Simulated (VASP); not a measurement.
# PdPtCl4 (F-43m) in VASP: single point with PBE

Aim: the single point of PdPtCl4 with PBE.

Everything below comes from runs of VASP 6.6.1. Logs are shortened: lines on timing, memory, paths and dates and some standing lists are left out, and cuts for length are marked.

## 1. The cell of the first run

Symmetry: F-43m, No. 216, cubic system. Conventional cell: a = 8.096 Å, b = 8.096 Å, c = 8.096 Å, α = 90.00°, β = 90.00°, γ = 90.00°. Within 4.4 Å of Pd (site symmetry -43m) lie 12 Cl at 3.35 Å and 4 Pt at 3.51 Å. Pt (site symmetry -43m) has 12 Cl at 3.36 Å and 4 Pd at 3.51 Å within 4.4 Å. Within 3.7 Å of Cl (site symmetry 3m) lie 6 Cl at 2.84 to 2.89 Å and 3 Pd at 3.35 Å and 3 Pt at 3.36 Å.

The cell was generated, and may not be a known phase.

## 2. Single point, PBE, collinear spin

File INCAR:

```
ALGO     = Normal         # electronic algorithm
EDIFF    = 1E-6           # SCF threshold, eV
ENCUT    = 500            # plane-wave cutoff, eV
GGA      = PE             # functional
GGA_COMPAT= False        
ISIF     = 2              # what is computed and relaxed
ISMEAR   = 0              # smearing method
ISPIN    = 2              # spin polarisation
LASPH    = True           # aspherical terms in the spheres
LCHARG   = True           # write CHGCAR
LELF     = True           # ELF
LMAXMIX  = 4              # l up to which the mixer works
LORBIT   = 11             # projections on sites
LREAL    = False          # projectors in reciprocal space
LVHAR    = True         
LWAVE    = False          # write WAVECAR
MAGMOM   = 1 1 0 0 0 0    # initial moments
NBANDS   = 37             # bands
NELM     = 200            # most SCF steps
PREC     = Accurate       # precision mode
SIGMA    = 0.1            # smearing width, eV
```

File KPOINTS:

```
k-points
0
Gamma
  4 4 4
```

File POSCAR:

```
PdPtCl4
1.0
    0.0000000000      4.0478954900      4.0478954900
    4.0478954900      0.0000000000      4.0478954900
    4.0478954900      4.0478954900      0.0000000000
Pd Pt Cl
1 1 4
Direct
    0.7500000000      0.7500000000      0.7500000000
    0.0000000000      0.0000000000      0.0000000000
    0.8715317200      0.3761560900      0.3761560900
    0.3761560900      0.3761560900      0.3761560900
    0.3761560900      0.8715317200      0.3761560900
    0.3761560900      0.3761560900      0.8715317200
```

Potentials or basis: VASP PAW PBE potentials, release 64 (Pd, Pt, Cl).

Started as:

```
> cat potpaw_PBE.64/Pd/POTCAR potpaw_PBE.64/Pt/POTCAR potpaw_PBE.64/Cl/POTCAR > POTCAR
> mpirun -np 1 vasp_std > vasp.out
```

OUTCAR:

```text
EDIFF = 1E-6
   ENCUT = 500
   GGA = PE
   ISIF = 2
   ISMEAR = 0
   ISPIN = 2
   LASPH = True
   LORBIT = 11
   LREAL = False
   NELM = 200
   PREC = Accurate

 ion  position               nearest neighbor table
   1  0.750  0.750  0.750-
   2  0.000  0.000  0.000-
   3  0.872  0.376  0.376-
   4  0.376  0.376  0.376-
   5  0.376  0.872  0.376-
   6  0.376  0.376  0.872-

  LATTYP: Found a face centered cubic cell.
 ALAT       =     8.0957909800

  Lattice vectors:

 A1 = (   0.0000000000,   4.0478954900,   4.0478954900)
 A2 = (   4.0478954900,   0.0000000000,   4.0478954900)
 A3 = (   4.0478954900,   4.0478954900,   0.0000000000)

Analysis of symmetry for initial positions (statically):
=====================================================================
 Subroutine PRICEL returns:
 Original cell was already a primitive cell.

 Routine SETGRP: Setting up the symmetry group for a
 face centered cubic supercell.

 Subroutine GETGRP returns: Found 24 space group operations
 (whereof 24 operations were pure point group operations)
 out of a pool of 48 trial point group operations.

The static configuration has the point symmetry T_d .

Analysis of symmetry for dynamics (positions and initial velocities):
=====================================================================
 Subroutine PRICEL returns:
 Original cell was already a primitive cell.

 Routine SETGRP: Setting up the symmetry group for a
 face centered cubic supercell.

 Subroutine GETGRP returns: Found 24 space group operations
 (whereof 24 operations were pure point group operations)
 out of a pool of 48 trial point group operations.

The dynamic configuration has the point symmetry T_d .

Analysis of structural, dynamic, and magnetic symmetry:
=====================================================================
 Subroutine PRICEL returns:
 Original cell was already a primitive cell.

 Routine SETGRP: Setting up the symmetry group for a
 face centered cubic supercell.

 Subroutine GETGRP returns: Found 24 space group operations
 (whereof 24 operations were pure point group operations)
 out of a pool of 48 trial point group operations.

The overall configuration has the point symmetry T_d .

 Subroutine INISYM returns: Found 24 space group operations
 (whereof 24 operations are pure point group operations),
[... 117 lines left out ...]
   LRPA    =     F    only Hartree local field effects (RPA)
 spin polarized calculation
 Gauss-broadening in eV      SIGMA  =   0.10
  energy-cutoff  :      500.00
  volume of cell :      132.65
 maximum number of plane-waves:      3383
 NGX is ok and might be reduce to    42

 number of electron      48.0000000 magnetization       1.1495348

 Free energy of the ion-electron system (eV)
  ---------------------------------------------------
  ext. energy  EPLUGINS =         0.00000000
  ---------------------------------------------------
  free energy    TOTEN  =       -11.33703066 eV

  energy without entropy =      -11.26521244  energy(sigma->0) =      -11.30112155

 E-fermi :   3.1291     XC(G=0):  -9.8785

 val. band max:        3.1229054217   @ k =   0.5000   0.2500   0.0000
 cond. band min:       3.1293013153   @ k =   0.5000   0.5000   0.0000
 fundamental gap:      0.0063958936
 Fermi energy:         3.1290717570

 spin component 1

 k-point     1 :       0.0000    0.0000    0.0000
  band No.  band energies     occupation
      1     -12.7393      1.00000
      2     -10.6803      1.00000
      3     -10.6803      1.00000
      4     -10.6803      1.00000
      5      -2.9117      1.00000
      6      -1.2774      1.00000
[... 301 lines left out ...]
     35      14.5380      0.00000
     36      14.6053      0.00000
 Fermi energy:         3.1290717570

 spin component 2

 k-point     1 :       0.0000    0.0000    0.0000
  band No.  band energies     occupation
      1     -12.7243      1.00000
      2     -10.6589      1.00000
      3     -10.6589      1.00000
      4     -10.6589      1.00000
      5      -2.9351      1.00000
      6      -1.2404      1.00000
[... 301 lines left out ...]
     35      14.5500      0.00000
     36      14.6193      0.00000
 [bands above 36 left out]

------------------------ aborting loop because EDIFF is reached ----------------------------------------

  FORCE on cell =-STRESS in cart. coord.  units (eV):
  Direction    XX          YY          ZZ          XY          YZ          ZX
  --------------------------------------------------------------------------------------
  -------------------------------------------------------------------------------------
  Total       -1.6752623     -1.6752623     -1.6752623     -0.0000000     -0.0000000     -0.0000000
  in kB      -20.2337103    -20.2337103    -20.2337103     -0.0000000     -0.0000000     -0.0000000
  external PRESSURE =     -20.2337103 kB  Pullay stress =       0.0000000 kB

 VOLUME and BASIS-vectors are now :
 -----------------------------------------------------------------------------
  energy-cutoff  :      500.00
  volume of cell :      132.65
      direct lattice vectors                 reciprocal lattice vectors
     0.000000000  4.047895490  4.047895490    -0.123520976  0.123520976  0.123520976
     4.047895490  0.000000000  4.047895490     0.123520976 -0.123520976  0.123520976
     4.047895490  4.047895490  0.000000000     0.123520976  0.123520976 -0.123520976

 POSITION                                       TOTAL-FORCE (eV/Angst)
 -----------------------------------------------------------------------------------
      6.07184      6.07184      6.07184        -0.000000      0.000000     -0.000000
      0.00000      0.00000      0.00000        -0.000000      0.000000     -0.000000
      3.04528      5.05051      5.05051        -0.134185      0.134185      0.134185
      3.04528      3.04528      3.04528        -0.134185     -0.134185     -0.134185
      5.05051      3.04528      5.05051         0.134185     -0.134185      0.134185
      5.05051      5.05051      3.04528         0.134185      0.134185     -0.134185
 -----------------------------------------------------------------------------------
    total drift:                                0.000076      0.000076      0.000076

  FREE ENERGIE OF THE ION-ELECTRON SYSTEM (eV)
  ---------------------------------------------------
  free  energy   TOTEN  =       -11.3370306567 eV

  energy  without entropy=      -11.2652124432  energy(sigma->0) =      -11.30112155

 total charge

# of ion       s       p       d       tot
------------------------------------------
    1        0.127   0.069   8.597   8.792
    2        0.281   0.072   8.205   8.559
    3        1.643   3.309   0.000   4.952
    4        1.643   3.309   0.000   4.952
    5        1.643   3.309   0.000   4.952
    6        1.643   3.309   0.000   4.952
--------------------------------------------------
tot          6.978  13.379  16.802  37.159

 magnetization (x)

# of ion       s       p       d       tot
------------------------------------------
    1       -0.002  -0.000   0.433   0.431
    2        0.003   0.000   0.631   0.634
    3        0.001   0.016   0.000   0.017
    4        0.001   0.016   0.000   0.017
    5        0.001   0.016   0.000   0.017
    6        0.001   0.016   0.000   0.017
--------------------------------------------------
tot          0.003   0.065   1.063   1.131
```

OSZICAR:

```text
N       E                     dE             d eps       ncg     rms          rms(c)
DAV:   1     0.292497691692E+03    0.29250E+03   -0.21271E+04  1192   0.112E+03
DAV:   2     0.822734306560E+01   -0.28427E+03   -0.26154E+03  1430   0.237E+02
DAV:   3    -0.126159810269E+02   -0.20843E+02   -0.19716E+02  1345   0.627E+01
DAV:   4    -0.129036770346E+02   -0.28770E+00   -0.28721E+00  1393   0.871E+00
DAV:   5    -0.129089289013E+02   -0.52519E-02   -0.52512E-02  1422   0.118E+00    0.186E+01
DAV:   6    -0.226659768503E+02   -0.97570E+01   -0.99790E+01  1274   0.347E+01    0.321E+01
DAV:   7    -0.141962999373E+02    0.84697E+01   -0.95720E+00  1239   0.165E+01    0.152E+01
DAV:   8    -0.133397262578E+02    0.85657E+00   -0.54926E+00  1264   0.905E+00    0.124E+01
DAV:   9    -0.114339459715E+02    0.19058E+01   -0.11012E+00  1318   0.944E+00    0.623E+00
DAV:  10    -0.114372649733E+02   -0.33190E-02   -0.83955E-01  1356   0.509E+00    0.525E+00
DAV:  11    -0.113463727350E+02    0.90892E-01   -0.37469E-01  1269   0.255E+00    0.210E+00
DAV:  12    -0.113386260330E+02    0.77467E-02   -0.21932E-02  1309   0.820E-01    0.106E+00
DAV:  13    -0.113369087855E+02    0.17172E-02   -0.10635E-02  1371   0.530E-01    0.328E-01
DAV:  14    -0.113371946032E+02   -0.28582E-03   -0.12966E-03  1314   0.206E-01    0.174E-01
DAV:  15    -0.113370307352E+02    0.16387E-03   -0.17342E-04  1410   0.795E-02    0.581E-02
DAV:  16    -0.113370353520E+02   -0.46168E-05   -0.62765E-05  1332   0.327E-02    0.340E-02
DAV:  17    -0.113370305642E+02    0.47878E-05   -0.11916E-05  1378   0.228E-02    0.799E-03
DAV:  18    -0.113370306567E+02   -0.92517E-07   -0.99781E-07   883   0.528E-03
   1 F= -.11337031E+02 E0= -.11301122E+02  d E =-.718182E-01  mag=     1.1492
```

It used 160 s of CPU time on 1 thread of Intel Xeon 8481C, with other jobs on the host.

Results:

| Property | Result |
| --- | --- |
| Free energy | -11.3370 eV |
| Pressure | -2.0 GPa |
| Largest force | 0.232 eV/Å |
| Net moment | 1.15 μB per cell |
| Site moments | Pd +0.43; Pt +0.63; Cl +0.02 μB |
| Valence electrons inside the program's atomic spheres | Pd 8.79; Pt 8.56; Cl 4.95 |

Forces on the atoms (eV/Å):
```
Pd   0.000  0.000  0.000
Pt   0.000  0.000  0.000
Cl  -0.134  0.134  0.134
Cl  -0.134 -0.134 -0.134
Cl   0.134 -0.134  0.134
Cl   0.134  0.134 -0.134
```

Caveat: spin-orbit coupling is left out, which moves the levels of the heavy elements.
